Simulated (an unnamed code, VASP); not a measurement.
**Cs2BaOs2 in VASP and in the unnamed code**

```
CELL_PARAMETERS angstrom
4.76534 0.00000 0.00000
-2.38267 4.12690 0.00000
0.00000 0.00000 7.88942
ATOMIC_POSITIONS crystal
Cs 0.33333 0.66667 0.74630
Cs 0.66667 0.33333 0.25370
Ba 0.00000 0.00000 0.00000
Os 0.33333 0.66667 0.37649
Os 0.66667 0.33333 0.62351
```

Change from the starting cell: species swapped into the CaCu2S2 type (P-3m1, No. 164).

Alike in both runs: task single point; functional PBE; k mesh 6 × 6 × 2; occupations gaussian, width 0.1 eV; no spin polarisation.

|  | VASP | unnamed code |
| --- | --- | --- |
| version | VASP 6.6.1 | unnamed code |
| potentials or method | VASP PAW PBE potentials, release 64 (Cs_sv, Ba_sv, Os) | scalar-relativistic, plane waves, PAW |
| plane-wave cutoff (eV) | 520 | 420 |
| valence electrons in the cell | 44 | 60 |

```csv
,VASP,unnamed code,unnamed code less VASP
gap on the k mesh at the Fermi level (eV),none,none,-
pressure (GPa),0.9,-0.3,-1.18
"traceless stress, the component that is largest in VASP (GPa)",-1.38,-1.31,+0.067
rms of the force components (eV/Å),0.306,0.315,+0.0085
```

Atom by atom the forces differ by 0.044 eV/Å (rms over components). A gap of «none» marks a metal or a gap that the smearing closes. The functional is the same, so the differences come from potentials, cutoffs and numerics. VASP's potentials hold 44 valence electrons a cell and the unnamed code's 60, so a difference there can come from the potentials and not from the codes.

The k mesh is coarse, so the values compare programs but aren't converged. Spin-orbit coupling is off throughout.

How long it took:

|  | VASP | unnamed code |
| --- | --- | --- |
| wall time | not given | 4.4 s |
| run on | 1 core | 1 thread |
| processor | virtual AMD Turin | AMD EPYC 7B13 (Zen 3) |
| launch command | `mpirun -np 1 vasp_std > vasp.out` | `dft run input.yaml --threads 1 --pin off --max-ram 2560MiB --backend cpu --events-out ev --progress --plain --runs-dir out` |

Each run was timed once on a shared host, so it is rough. A time includes anything else that the run computed. The unnamed code was a development build. These times show the scale of the cost.
